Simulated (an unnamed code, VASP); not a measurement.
## AlCu3 in VASP and in the unnamed code

```
Al Cu
1.0
     0.00000    2.92339    2.92339
     2.92339    0.00000    2.92339
     2.92339    2.92339    0.00000
Al Cu
1 3
Direct
  0.00000 0.00000 0.00000
  0.50000 0.50000 0.50000
  0.25000 0.25000 0.25000
  0.75000 0.75000 0.75000
```

Alike in both runs: task single point; functional LDA; k mesh 14 × 14 × 14; occupations gaussian, width 0.15 eV; no spin polarisation.

```csv
,VASP,unnamed code
version,VASP 6.6.1,unnamed code
potentials or method,"VASP PAW LDA potentials, release 64 (Al, Cu)","scalar-relativistic, plane waves, PAW"
plane-wave cutoff (eV),520,520
valence electrons in the cell,36,60
```

|  | VASP | unnamed code | unnamed code less VASP |
| --- | --- | --- | --- |
| gap on the k mesh at the Fermi level (eV) | none | none | - |
| pressure (GPa) | -10.0 | -10.6 | -0.65 |

The unnamed code warns that its potentials were made for another functional, while VASP's fit it. LDA's correlation is that of Perdew and Zunger in VASP and of Perdew and Wang (1992) in the unnamed code. A gap of «none» marks a metal or a gap that the smearing closes. VASP's potentials hold 36 valence electrons a cell and the unnamed code's 60, so a difference there can come from the potentials and not from the codes.

Cost of the runs:

|  | VASP | unnamed code |
| --- | --- | --- |
| wall time | not given | 17 s |
| run on | 1 core | 2 threads |
| processor | AMD EPYC 7R13 (Zen 3) | Arm Neoverse N1 |
| launch command | `mpirun -np 1 vasp_std > vasp.out` | `dft run input.yaml --threads 2 --pin off --max-ram 4096MiB --backend cpu --events-out ev --progress --plain --runs-dir out` |

Each run was timed once on a host shared with other jobs, which can slow it. A run may also have computed things that aren't shown. The unnamed code was a development build. These times show the scale of the cost.
